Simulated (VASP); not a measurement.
# ScSi2 (P6/mmm) in VASP: notebook, part 3 of 3

VASP 6.6.1. The steps go on from the part before.

## Step 5: Single point, r2SCAN

This run uses another cell than the first one, of 16.01 Å³/atom.

Contents of POSCAR:

```
ScSi2
1.0
    3.9602572900      0.0000000000      0.0000000000
   -1.9801286450      3.4296834187      0.0000000000
    0.0000000000      0.0000000000      3.5355134344
Sc Si
1 2
Direct
    0.0000000000      0.0000000000      0.0000000000
    0.6666666667      0.3333333333      0.5000000000
    0.3333333333      0.6666666667      0.5000000000
```

Contents of INCAR.step1:

```
SYSTEM = ScSi2
PREC     = Accurate       ! precision mode
ENCUT    = 520            ! plane-wave cutoff, eV
ISMEAR   = -1             ! smearing method
SIGMA    = 0.05           ! smearing width, eV
LREAL    = .False.        ! projectors in reciprocal space
LASPH    = .True.         ! aspherical terms in the spheres
NELM     = 80             ! most SCF steps
NBANDS   = 16             ! bands
GGA      = PE             ! functional
ALGO     = Normal         ! electronic algorithm
EDIFF    = 1E-4           ! SCF threshold, eV
LWAVE    = .True.         ! write WAVECAR
LCHARG   = .False.        ! write CHGCAR
```

Contents of INCAR.step2:

```
SYSTEM = ScSi2
PREC     = Accurate       ! precision mode
ENCUT    = 520            ! plane-wave cutoff, eV
EDIFF    = 1E-6           ! SCF threshold, eV
ISMEAR   = -1             ! smearing method
SIGMA    = 0.05           ! smearing width, eV
LREAL    = .False.        ! projectors in reciprocal space
LASPH    = .True.         ! aspherical terms in the spheres
NELM     = 80             ! most SCF steps
ALGO     = Normal         ! electronic algorithm
ISIF     = 2              ! what is computed and relaxed
LWAVE    = .False.        ! write WAVECAR
LCHARG   = .False.        ! write CHGCAR
METAGGA  = R2SCAN         ! meta-GGA
LMIXTAU  = .True.       
NBANDS   = 16             ! bands
ISTART   = 1
```

Contents of KPOINTS:

```
Automatic mesh
0
Gamma
  8 8 7
  0 0 0
```

Started as:

```bash
$ cat potpaw_PBE.64/Sc_sv/POTCAR potpaw_PBE.64/Si/POTCAR > POTCAR
$ cp INCAR.step1 INCAR
$ mpirun -np 1 vasp_std > vasp.out
$ cp INCAR.step2 INCAR
$ mpirun -np 1 vasp_std > vasp.out
```

It took 52 s on 1 thread of Intel Xeon 6975P-C (Granite Rapids), shared host; peak memory 0.18 GiB.

It converged, with:

- Free energy: -29.9685 eV
- Pressure: 5.2 GPa
- Band gap on the k mesh: zero (an odd number of electrons rules out a gap without spin polarisation)

Stress tensor (GPa, compression positive):
```
5.14 0.00 0.00
0.00 5.14 0.00
0.00 0.00 5.44
```

Levels at points of the mesh, in eV from the Fermi level:
| k point | band 5 | band 6 | band 7 | band 8 | band 9 | band 10 | band 11 | band 12 | band 13 | band 14 |
| --- | --- | --- | --- | --- | --- | --- | --- | --- | --- | --- |
| (0.00, 0.00, 0.00) | -13.76 | -4.14 | -4.14 | -1.85 | -1.34 | -1.04 | 0.52 | 0.52 | 1.91 | 1.91 |
| (0.50, 0.00, 0.00) | -11.18 | -9.97 | -4.87 | -3.09 | -1.86 | 1.32 | 1.82 | 1.84 | 2.20 | 3.41 |

Caveat: the cell stands under pressure; the PAW data sets were made with another functional, which shifts forces and pressure a little; an odd number of electrons without spin polarisation forces a metal; a magnetic or distorted state may lie lower.

## Step 6: Single point, r2SCAN

This run uses another cell than the first one, of 16.47 Å³/atom.

Contents of POSCAR:

```
ScSi2
1.0
    3.9851940335      0.0000000000      0.0000000000
   -1.9925970168      3.4512792721      0.0000000000
    0.0000000000      0.0000000000      3.5916551375
Sc Si
1 2
Direct
    0.0000000000      0.0000000000      0.0000000000
    0.6666666667      0.3333333333      0.5000000000
    0.3333333333      0.6666666667      0.5000000000
```

Contents of INCAR.step1:

```
SYSTEM = ScSi2
PREC = Accurate
ENCUT = 520
ISMEAR = -1
SIGMA = 0.05
LREAL = .FALSE.
LASPH = .TRUE.
NELM = 100
NBANDS = 16
GGA = PE
ALGO = Normal
EDIFF = 1E-4
LWAVE = .TRUE.
LCHARG = .FALSE.
```

Contents of INCAR.step2:

```
SYSTEM = ScSi2
PREC = Accurate
ENCUT = 520
EDIFF = 1E-6
ISMEAR = -1
SIGMA = 0.05
LREAL = .FALSE.
LASPH = .TRUE.
NELM = 100
ALGO = Normal
ISIF = 2
LWAVE = .FALSE.
LCHARG = .FALSE.
METAGGA = R2SCAN
LMIXTAU = .TRUE.
NBANDS = 16
ISTART = 1
```

Contents of KPOINTS:

```
regular mesh
0
G
  8 8 7
  0 0 0
```

Potentials or basis: VASP PAW PBE potentials, release 64 (Sc_sv, Si).

Started as:

```bash
$ cat potpaw_PBE.64/Sc_sv/POTCAR potpaw_PBE.64/Si/POTCAR > POTCAR
$ cp INCAR.step1 INCAR
$ mpirun -np 1 vasp_std > vasp.out
$ cp INCAR.step2 INCAR
$ mpirun -np 1 vasp_std > vasp.out
```

Run time: 56 s. Hardware: 1 thread of Intel Xeon 6975P-C (Granite Rapids), shared host; peak memory 0.18 GiB.

It converged, with:

```yaml
Free_energy: -30.0011 eV
Pressure: 2.2 GPa
Band_gap_on_the_k_mesh: zero (an odd number of electrons rules out a gap without spin polarisation)
```

Stress tensor (GPa, compression positive):
```
2.10 0.00 0.00
0.00 2.10 0.00
0.00 0.00 2.38
```

Levels at points of the mesh, in eV from the Fermi level:
| k point | band 6 | band 7 | band 8 | band 9 | band 10 | band 11 | band 12 | band 13 |
| --- | --- | --- | --- | --- | --- | --- | --- | --- |
| (0.00, 0.00, 0.00) | -4.03 | -4.03 | -1.96 | -1.27 | -1.06 | 0.55 | 0.55 | 1.83 |
| (0.50, 0.00, 0.00) | -9.83 | -4.79 | -3.00 | -1.91 | 1.26 | 1.68 | 1.82 | 2.18 |

Caveat: the PAW data sets were made with another functional, which shifts forces and pressure a little; an odd number of electrons without spin polarisation forces a metal; a magnetic or distorted state may lie lower.

## Step 7: Summary

```tsv
cell	gap on the mesh (eV)	pressure (GPa)
a = 3.813, b = 3.813, c = 3.242 Å, angles 90.0, 90.0, 120.0°, 3 atoms	none	30.5
a = 3.862, b = 3.862, c = 3.336 Å, angles 90.0, 90.0, 120.0°, 3 atoms	none	20.4
a = 3.923, b = 3.923, c = 3.458 Å, angles 90.0, 90.0, 120.0°, 3 atoms	none	10.3
a = 3.960, b = 3.960, c = 3.536 Å, angles 90.0, 90.0, 120.0°, 3 atoms	none	5.2
a = 3.985, b = 3.985, c = 3.592 Å, angles 90.0, 90.0, 120.0°, 3 atoms	none	2.2
```

Alike in all rows: task single point; level r2SCAN; potentials or basis VASP PAW PBE potentials, release 64 (Sc_sv, Si); no spin polarisation; k mesh 8 × 8 × 7; cutoff (eV) 520; smearing fermi-dirac 0.05 eV.

Caveats: the PAW data sets were made with another functional, which shifts forces and pressure a little; an odd number of electrons without spin polarisation forces a metal; a magnetic or distorted state may lie lower; the cell stands under pressure (at least some runs).

Absolute energies hang on the potentials; compare differences alone.
